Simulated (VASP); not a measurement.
# La6N (P4/mmm) in VASP: single point with PBE

Aim: the single point of La6N with PBE.

All numbers are computed with VASP 6.6.1; they aren't measurements. Logs are shortened: lines on timing, memory, paths and dates and some standing lists are left out, and cuts for length are marked.

### Step 1. The cell of the first run

Symmetry: P4/mmm, No. 123, tetragonal system. The conventional cell has a = 3.829 Å, b = 3.829 Å, c = 15.335 Å, α = 90.00°, β = 90.00°, γ = 90.00°. La (site symmetry 4mm) has 1 N at 2.38 Å within 3.1 Å. Within 3.6 Å of La (site symmetry 4/mmm) lie 4 N at 2.71 Å. La (site symmetry 4mm) has 12 La at 3.64 to 3.94 Å within 4.8 Å. La (site symmetry 4/mmm) has 12 La at 3.64 to 3.83 Å within 4.8 Å. Within 3.1 Å of N (site symmetry 4/mmm) lie 6 La at 2.38 to 2.71 Å.

### Step 2. Single point, PBE

The input, INCAR:

```
ALGO     = Normal         # electronic algorithm
EDIFF    = 1E-6           # SCF threshold, eV
ENCUT    = 520            # plane-wave cutoff, eV
GGA      = PE             # functional
ISIF     = 2              # what is computed and relaxed
ISMEAR   = 0              # smearing method
LASPH    = True           # aspherical terms in the spheres
LCHARG   = False          # write CHGCAR
LREAL    = False          # projectors in reciprocal space
LWAVE    = False          # write WAVECAR
NBANDS   = 44             # bands
NELM     = 60             # most SCF steps
PREC     = Accurate       # precision mode
SIGMA    = 0.2            # smearing width, eV
```

The input, KPOINTS:

```
k-points
0
Gamma
  5 5 2
```

The input, POSCAR:

```
La6N
1.0
    3.8286875734      0.0000000000      0.0000000000
    0.0000000000      3.8286875734      0.0000000000
    0.0000000000      0.0000000000     15.3348044648
La N
6 1
Direct
    0.5000000000      0.5000000000      0.8450130492
    0.5000000000      0.5000000000      0.1549869508
    0.0000000000      0.0000000000      0.0000000000
    0.0000000000      0.0000000000      0.6583874519
    0.0000000000      0.0000000000      0.3416125481
    0.5000000000      0.5000000000      0.5000000000
    0.5000000000      0.5000000000      0.0000000000
```

Potentials or basis: VASP PAW PBE potentials, release 64 (La, N).

Command:

```
cat potpaw_PBE.64/La/POTCAR potpaw_PBE.64/N/POTCAR > POTCAR
mpirun -np 1 vasp_std > vasp.out
```

OUTCAR:

```text
EDIFF = 1E-6
   ENCUT = 520
   GGA = PE
   ISIF = 2
   ISMEAR = 0
   LASPH = True
   LREAL = False
   NELM = 60
   PREC = Accurate

 ion  position               nearest neighbor table
   1  0.500  0.500  0.845-   7 2.38   3 3.60   3 3.60   3 3.60   3 3.60
   2  0.500  0.500  0.155-   7 2.38   3 3.60   3 3.60   3 3.60   3 3.60
   3  0.000  0.000  0.000-   7 2.71   7 2.71   7 2.71   7 2.71   2 3.60   2 3.60   1 3.60   2 3.60
                             1 3.60   1 3.60   2 3.60   1 3.60
   4  0.000  0.000  0.658-   6 3.64   6 3.64   6 3.64   6 3.64
   5  0.000  0.000  0.342-   6 3.64   6 3.64   6 3.64   6 3.64
   6  0.500  0.500  0.500-   4 3.64   5 3.64   4 3.64   5 3.64   4 3.64   5 3.64   4 3.64   5 3.64

   7  0.500  0.500  0.000-   1 2.38   2 2.38   3 2.71   3 2.71   3 2.71   3 2.71

  LATTYP: Found a simple tetragonal cell.
 ALAT       =     3.8286875734
 C/A-ratio  =     4.0052378709

  Lattice vectors:

 A1 = (   3.8286875734,   0.0000000000,   0.0000000000)
 A2 = (   0.0000000000,   3.8286875734,   0.0000000000)
 A3 = (   0.0000000000,   0.0000000000,  15.3348044648)

Analysis of symmetry for initial positions (statically):
=====================================================================
 Subroutine PRICEL returns:
 Original cell was already a primitive cell.

 Routine SETGRP: Setting up the symmetry group for a
 simple tetragonal supercell.

 Subroutine GETGRP returns: Found 16 space group operations
 (whereof 16 operations were pure point group operations)
 out of a pool of 16 trial point group operations.

The static configuration has the point symmetry D_4h.

Analysis of symmetry for dynamics (positions and initial velocities):
=====================================================================
 Subroutine PRICEL returns:
 Original cell was already a primitive cell.

 Routine SETGRP: Setting up the symmetry group for a
 simple tetragonal supercell.

 Subroutine GETGRP returns: Found 16 space group operations
 (whereof 16 operations were pure point group operations)
 out of a pool of 16 trial point group operations.

The dynamic configuration has the point symmetry D_4h.

 Subroutine INISYM returns: Found 16 space group operations
 (whereof 16 operations are pure point group operations),
 and found     1 'primitive' translations

----------------------------------------------------------------------------------------

                                     Primitive cell

  volume of cell :     224.7906

[... 89 lines left out ...]
   IBRION =     -1    ionic relax: 0-MD 1-quasi-New 2-CG
   NFREE  =      0    steps in history (QN), initial steepest desc. (CG)
   ISIF   =      2    stress and relaxation
   ISYM   =      2    0-nonsym 1-usesym 2-fastsym
   POTIM  = 0.5000    time-step for ionic-motion
   TEBEG  =    0.0;   TEEND  =   0.0 temperature during run
   PSTRESS=    0.0 pullay stress
   NELECT =      71.0000    total number of electrons
   NUPDOWN=      -1.0000    fix difference up-down
   EMIN   =  10.00;   EMAX   =-10.00  energy-range for DOS
   EFERMI =   0.00;   METHOD = LEGACY
   ISMEAR =     0;   SIGMA  =   0.20  broadening in eV -4-tet -1-fermi 0-gaus
   EFERMI_NEDOS =   21; number of points for ismear=-14 and -15
   IALGO  =     38    algorithm
   IMIX   =      4    mixing-type and parameters
     AMIX     =   0.40;   BMIX     =  1.00
     AMIX_MAG =   1.60;   BMIX_MAG =  1.00
  volume/ion in A,a.u.               =      32.11       216.71
  Fermi-wavevector in a.u.,A,eV,Ry     =   1.114897  2.106851 16.911991  1.242996
  Thomas-Fermi vector in A             =   2.251497
   LORBIT       =      0    0 simple, 1 ext, 2 COOP (PROOUT), +10 PAW based schemes
   GGA     = PE    functional components
   LHFCALC =     F    Hartree Fock is set to
   AEXX    =    0.0000 exact exchange contribution
   IVDW    =     0    specifies the selected vdW correction
   LEPSILON=     F    determine dielectric tensor
   LRPA    =     F    only Hartree local field effects (RPA)
 non-spin polarized calculation
 Gauss-broadening in eV      SIGMA  =   0.20
  energy-cutoff  :      520.00
  volume of cell :      224.79
 maximum number of plane-waves:      6074
   NGX = 15   NGY = 15   NGZ = 57

 number of electron      71.0000023 magnetization

 Free energy of the ion-electron system (eV)
  ---------------------------------------------------
  ext. energy  EPLUGINS =         0.00000000
  ---------------------------------------------------
  free energy    TOTEN  =       -40.26031638 eV

  energy without entropy =      -40.05875138  energy(sigma->0) =      -40.15953388

 E-fermi :   7.9605     XC(G=0):  -9.6889

 val. band max:        7.9571271800   @ k =   0.4000   0.2000   0.5000
 cond. band min:       7.9693245377   @ k =   0.2000   0.2000   0.0000
 fundamental gap:      0.0121973577
 Fermi energy:         7.9604938297

 k-point     1 :       0.0000    0.0000    0.0000
  band No.  band energies     occupation
      1     -24.9129      2.00000
      2     -24.8710      2.00000
      3     -24.6284      2.00000
      4     -24.5373      2.00000
      5     -24.4920      2.00000
      6     -24.2690      2.00000
[... 553 lines left out ...]
     43       9.6483      0.00000
     44       9.6912      0.00000

------------------------ aborting loop because EDIFF is reached ----------------------------------------

  FORCE on cell =-STRESS in cart. coord.  units (eV):
  Direction    XX          YY          ZZ          XY          YZ          ZX
  --------------------------------------------------------------------------------------
  -------------------------------------------------------------------------------------
  Total        0.3479730      0.3479730      0.3755070      0.0000000     -0.0000000      0.0000000
  in kB        2.4801502      2.4801502      2.6763972      0.0000000     -0.0000000      0.0000000
  external PRESSURE =       2.5455659 kB  Pullay stress =       0.0000000 kB

 VOLUME and BASIS-vectors are now :
 -----------------------------------------------------------------------------
  energy-cutoff  :      520.00
  volume of cell :      224.79
      direct lattice vectors                 reciprocal lattice vectors
     3.828687573  0.000000000  0.000000000     0.261186106  0.000000000  0.000000000
     0.000000000  3.828687573  0.000000000     0.000000000  0.261186106  0.000000000
     0.000000000  0.000000000 15.334804465     0.000000000  0.000000000  0.065211135

 POSITION                                       TOTAL-FORCE (eV/Angst)
 -----------------------------------------------------------------------------------
      1.91434      1.91434     12.95811         0.000000      0.000000     -0.003347
      1.91434      1.91434      2.37669         0.000000      0.000000      0.003347
      0.00000      0.00000      0.00000         0.000000     -0.000000      0.000000
      0.00000      0.00000     10.09624        -0.000000     -0.000000      0.050877
      0.00000      0.00000      5.23856         0.000000     -0.000000     -0.050877
      1.91434      1.91434      7.66740         0.000000     -0.000000      0.000000
      1.91434      1.91434      0.00000         0.000000     -0.000000      0.000000
 -----------------------------------------------------------------------------------
    total drift:                                0.000000      0.000000      0.000000

  FREE ENERGIE OF THE ION-ELECTRON SYSTEM (eV)
  ---------------------------------------------------
  free  energy   TOTEN  =       -40.2603163801 eV

  energy  without entropy=      -40.0587513805  energy(sigma->0) =      -40.15953388
```

Run time: 1.8 min. Hardware: 1 thread of Intel Xeon 6975P-C (Granite Rapids), shared host; peak memory 0.34 GiB.

What came out:

```yaml
Free_energy: -40.2603 eV
Pressure: 0.3 GPa
Largest_force: 0.051 eV/Å
```

Forces on the atoms (eV/Å):
```
La   0.000  0.000 -0.003
La   0.000  0.000  0.003
La   0.000  0.000  0.000
La   0.000  0.000  0.051
La   0.000  0.000 -0.051
La   0.000  0.000  0.000
N    0.000  0.000  0.000
```

Caveat: spin-orbit coupling is left out, which moves the levels of the heavy elements.
